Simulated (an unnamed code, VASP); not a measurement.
**Two plane-wave programs on MoS2**

The input POSCAR:

```
MoS2
1.0
    3.1838783405     -0.0238790876      0.0000000000
   -1.6126190667      2.7692590692      0.0000000000
    0.0000000000      0.0000000000     30.5725179208
Mo S
1 2
Direct
    0.3342359099      0.6667023894      0.2943820337
    0.6662153784      0.3333154719      0.3451564738
    0.6662153784      0.3333154719      0.2436075936
```

The input INCAR.step1:

```
SYSTEM = MoS2
PREC = Accurate ; ENCUT = 520
EDIFF = 1E-5 ; ISMEAR = 0
SIGMA = 0.01 ; LREAL = .False.
LASPH = .True. ; NELM = 80
ALGO = Normal ; ISIF = 2
LWAVE = .True. ; LCHARG = .False.
LDIPOL = .True. ; IDIPOL = 3
DIPOL = 0.5 0.5 0.294 ; GGA = PE
NBANDS = 20 ; KPAR = 2
```

INCAR.step2

```
SYSTEM = MoS2
PREC = Accurate ; ENCUT = 520
EDIFF = 1E-6 ; ISMEAR = 0
SIGMA = 0.01 ; LREAL = .False.
LASPH = .True. ; NELM = 80
ALGO = Normal ; ISIF = 2
LWAVE = .False. ; LCHARG = .False.
LDIPOL = .True. ; IDIPOL = 3
DIPOL = 0.5 0.5 0.294 ; GGA = PE
LHFCALC = .True. ; HFSCREEN = 0.2079
PRECFOCK = Normal ; ISTART = 1
NBANDS = 20 ; KPAR = 2
```

The input KPOINTS:

```
regular mesh
0
Gamma
  6 6 1
  0 0 0
```

Input for the unnamed code:

```yaml
crystal:
  lattice:
    - [3.1838783405, -0.0238790876, 0.0]
    - [-1.6126190667, 2.7692590692, 0.0]
    - [0.0, 0.0, 30.5725179208]
  atoms:
    - { symbol: Mo, position: [0.3342359099, 0.6667023894, 0.2943820337] }
    - { symbol: S, position: [0.6662153784, 0.3333154719, 0.3451564738] }
    - { symbol: S, position: [0.6662153784, 0.3333154719, 0.2436075936] }
  periodic: [true, true, false]
kpoints:
  mp_grid: { grid: [6, 6, 1] }
  band_path:
    path:
      - [0.0, 0.0, 0.0]
      - [0.5, 0.0, 0.0]
      - [0.3333333333, 0.3333333333, 0.0]
      - [0.333333, 0.338542, 0.0]
    npoints: 1
hamiltonian:
  xc: hse06
scf:
  occupations: { method: fixed }
  n_extra_bands: 4
output:
  forces: true
  stress: true
  eigenvalues: true
```

Change from the starting cell: shear_xy strain -1.5%.

Alike in both runs: task single point; functional HSE06; k mesh 6 × 6 × 1; no spin polarisation.

|  | VASP | unnamed code |
| --- | --- | --- |
| version | VASP 6.6.1 | unnamed code |
| potentials or method | VASP PAW PBE potentials, release 64 (Mo_sv, S) | plane waves, PAW |
| plane-wave cutoff (eV) | 520 | 420 |
| occupations | gaussian, width 0.01 eV | fixed |
| valence electrons in the cell | 26 | 26 |

|  | VASP | unnamed code | unnamed code less VASP |
| --- | --- | --- | --- |
| gap on the k mesh at the Fermi level (eV) | 2.12 | 2.11 | -0.011 |
| rms of the force components (eV/Å) | 0.161 | 0.148 | -0.0131 |

Atom by atom the forces differ by 0.013 eV/Å (rms over components). The unnamed code's warnings: stress exchange threshold loose, stress scf threshold loose.

Time and hardware:

|  | unnamed code | VASP |
| --- | --- | --- |
| wall time | 162 s | not given |
| run on | 4 threads | 2 cores (one MPI rank each) |
| processor | Arm Neoverse V2 | Intel Xeon Platinum 8488C (Sapphire Rapids) |
| launch command | `dft run input.yaml --threads 4 --pin off --max-ram 5529MiB --backend cpu --events-out ev --progress --plain --runs-dir out` | `mpirun -np 2 vasp_std > vasp.out` |

Each time is that of a single run on a host shared with other jobs, which can slow it. A time includes anything else that the run computed. The unnamed code was a development build.
